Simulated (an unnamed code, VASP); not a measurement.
**Ag2ClF: VASP beside the unnamed code**

```
CELL_PARAMETERS angstrom
1.97217 1.13863 5.81832
-1.97217 1.13863 5.81832
0.00000 -2.27727 5.81832
ATOMIC_POSITIONS crystal
F 0.00000 0.00000 0.00000
Cl 0.50000 0.50000 0.50000
Ag 0.26198 0.26198 0.26198
Ag 0.73802 0.73802 0.73802
```

Alike in both runs: task single point; functional PBE; k mesh 6 × 6 × 6; occupations fermi-dirac, width 0.02 eV; no spin polarisation.

|  | VASP | unnamed code |
| --- | --- | --- |
| version | VASP 6.6.1 | unnamed code |
| potentials or method | VASP PAW PBE potentials, release 64 (F, Cl, Ag) | plane waves, PAW |
| plane-wave cutoff (eV) | 520 | 420 |
| valence electrons in the cell | 36 | 52 |

The unnamed code gave:

* pressure (GPa): -2.5
* traceless stress, the component that is largest in VASP (GPa): 0.28
* rms of the force components (eV/Å): 0.010

Problem. Which values does VASP return?

Solution. Pressure (GPa): -2.8; traceless stress, the component that is largest in VASP (GPa): 0.29; rms of the force components (eV/Å): 0.011.

Atom by atom the forces differ by 0.001 eV/Å (rms over components). VASP's potentials hold 36 valence electrons a cell and the unnamed code's 52, so a difference there can come from the potentials and not from the codes.

Cost of the runs:

|  | VASP | unnamed code |
| --- | --- | --- |
| wall time | not given | 1.5 s |
| run on | 1 core | 2 threads |
| processor | Intel Xeon 6975P-C (Granite Rapids) | Arm Neoverse V2 |
| launch command | `mpirun -np 1 vasp_std > vasp.out` | `dft run input.yaml --threads 2 --pin off --max-ram 2764MiB --backend cpu --events-out ev --progress --plain --runs-dir out` |

Each time is that of a single run on a shared host, so it is rough. A run may also have computed things that aren't shown. The unnamed code was a development build. These times show the scale of the cost.
